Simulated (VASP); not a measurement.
## Zr: electric field gradients with PBE

Zr:

```
Zr
1.0
    -1.80221    1.80221    1.80221
     1.80221   -1.80221    1.80221
     1.80221    1.80221   -1.80221
Zr
1
Direct
  0.00000 0.00000 0.00000
```

This cell differs from its parent crystal: volume scaled by 1.025.

```
Program                : VASP 6.6.1
Task                   : electric field gradients
Functional             : PBE
Potentials or basis    : VASP PAW PBE potentials, release 64 (Zr_sv)
Cutoff                 : 520 eV
k mesh                 : 16 × 16 × 16
Occupations            : fermi-dirac, width 0.05 eV
Spin                   : no spin polarisation
Dipole correction      : no
Further INCAR settings : ALGO = Normal; EDIFF = 1e-08; NBANDS = 12
```

The pressure is -2.1 GPa and the band gap on the k mesh is zero (band 6 reaches 9.77 eV, above the bottom of band 7 at 7.93 eV).

Levels at points of the mesh, in eV from the Fermi level:
```csv
k point,band 2,band 3,band 4,band 5,band 6,band 7,band 8,band 9,band 10,band 11
"(0.00, 0.00, 0.00)",-26.03,-26.03,-26.03,-5.36,1.12,1.12,1.12,3.58,3.58,12.37
"(0.50, 0.00, 0.00)",-26.97,-26.33,-26.03,-2.76,-0.65,1.57,3.56,4.23,6.26,9.99
"(0.50, 0.50, 0.50)",-26.68,-26.68,-26.68,-2.50,-2.50,5.60,5.60,5.60,7.36,7.36
```

Wall time 33 s on 1 thread of Intel(R) Xeon(R) Platinum 8375C CPU @ 2.90GHz (Ice Lake) (shared host), peak memory 0.16 GiB.

Caveat: without QUAD_EFG the Cq values of the log hold for a quadrupole moment of 1 mb, not for the nuclei.
